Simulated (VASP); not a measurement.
Wanted: the native input for a VASP 6.6.1 run.

```yaml
Task: single point
Functional: PBE
Potentials_or_basis: VASP PAW PBE potentials, release 64 (Si, Mo_sv)
Cutoff: 500 eV
k_mesh: 6 × 6 × 2
Occupations: gaussian, width 0.1 eV
Spin: no spin polarisation
Dipole_correction: no
Further_INCAR_settings: ALGO = Normal; EDIFF = 1e-06; NBANDS = 31
```

The structure of Si7Mo lies in POSCAR:

```
Si7Mo
1.0
    3.9088249219      0.0000000000      0.0000000000
   -1.9544124609      3.3851416813      0.0000000000
    0.0000000000      0.0000000000      9.7580403058
Si Mo
7 1
Direct
    0.3333333333      0.6666666667      0.2358784014
    0.3333333333      0.6666666667      0.7641215986
    0.6666666667      0.3333333333      0.6224337373
    0.6666666667      0.3333333333      0.3775662627
    0.6666666667      0.3333333333      0.0000000000
    0.0000000000      0.0000000000      0.1284309185
    0.0000000000      0.0000000000      0.8715690815
    0.3333333333      0.6666666667      0.5000000000
```

The cell was generated, and may not be a known phase.

The input as run:

INCAR

```
SYSTEM = Si7Mo
ALGO = Normal
EDIFF = 1E-6
ENCUT = 500
GGA = PE
GGA_COMPAT = .FALSE.
ISIF = 2
ISMEAR = 0
LASPH = .TRUE.
LCHARG = .TRUE.
LELF = .TRUE.
LREAL = .FALSE.
LVHAR = .TRUE.
LWAVE = .FALSE.
NBANDS = 31
NELM = 120
PREC = Accurate
SIGMA = 0.1
```

KPOINTS

```
k-points
0
G
  6 6 2
  0 0 0
```

Potentials or basis: VASP PAW PBE potentials, release 64 (Si, Mo_sv).

Launch:

```bash
$ cat potpaw_PBE.64/Si/POTCAR potpaw_PBE.64/Mo_sv/POTCAR > POTCAR
$ mpirun -np 1 vasp_std > vasp.out
```

It gave:

| Quantity | Value |
| --- | --- |
| Pressure | -0.1 GPa |
| Largest force | 0.242 eV/Å |
| Band gap on the k mesh | zero (bands 21 and 22 overlap by 0.81 eV) |

Wall time 95 s on 1 thread of Intel Xeon 8481C (shared host), peak memory 0.25 GiB.
